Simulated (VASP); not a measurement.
Write the native input for VASP 6.6.1 that does the following.

```yaml
Task: single point
Functional: RPBE
Potentials_or_basis: VASP PAW PBE potentials, release 64 (Si, O)
Cutoff: 520 eV
k_mesh: 6 × 6 × 8
Occupations: gaussian, width 0.01 eV
Spin: no spin polarisation
Dipole_correction: no
Further_INCAR_settings: ALGO = Normal; EDIFF = 1e-06; NBANDS = 25
```

The structure of SiO2 lies in POSCAR:

```
SiO2
1.0
    4.2737895782      0.0000000000      0.0000000000
    0.0000000000      4.2737895782      0.0000000000
    0.0000000000      0.0000000000      2.6995546282
Si O
2 4
Direct
    0.0000000000      0.0000000000      0.0000000000
    0.5000000000      0.5000000000      0.5000000000
    0.3077756446      0.3077756446      0.0000000000
    0.1922243554      0.8077756446      0.5000000000
    0.6922243554      0.6922243554      0.0000000000
    0.8077756446      0.1922243554      0.5000000000
```

These files were run (other wordings do the same):

INCAR

```
SYSTEM = SiO2
PREC = Accurate
ENCUT = 520
EDIFF = 1E-6
ISMEAR = 0
SIGMA = 0.01
LREAL = .False.
LASPH = .True.
NELM = 100
ALGO = Normal
ISIF = 2
LWAVE = .False.
LCHARG = .False.
GGA = RP
NBANDS = 25
```

KPOINTS

```
regular mesh
0
Gamma
  6 6 8
  0 0 0
```

Potentials or basis: VASP PAW PBE potentials, release 64 (Si, O).

The run is started by

```sh
$ cat potpaw_PBE.64/Si/POTCAR potpaw_PBE.64/O/POTCAR > POTCAR
$ mpirun -np 1 vasp_std > vasp.out
```

It gave:

```
Pressure               : -0.6 GPa
Largest force          : 0.005 eV/Å
Band gap on the k mesh : 4.80 eV
```

Caveat: the PAW data sets were made with another functional, which shifts forces and pressure a little.

It took 23 s on 1 thread of AMD EPYC 9R45 96-Core Processor (Zen 5), with other jobs on the host, peak memory 0.15 GiB.
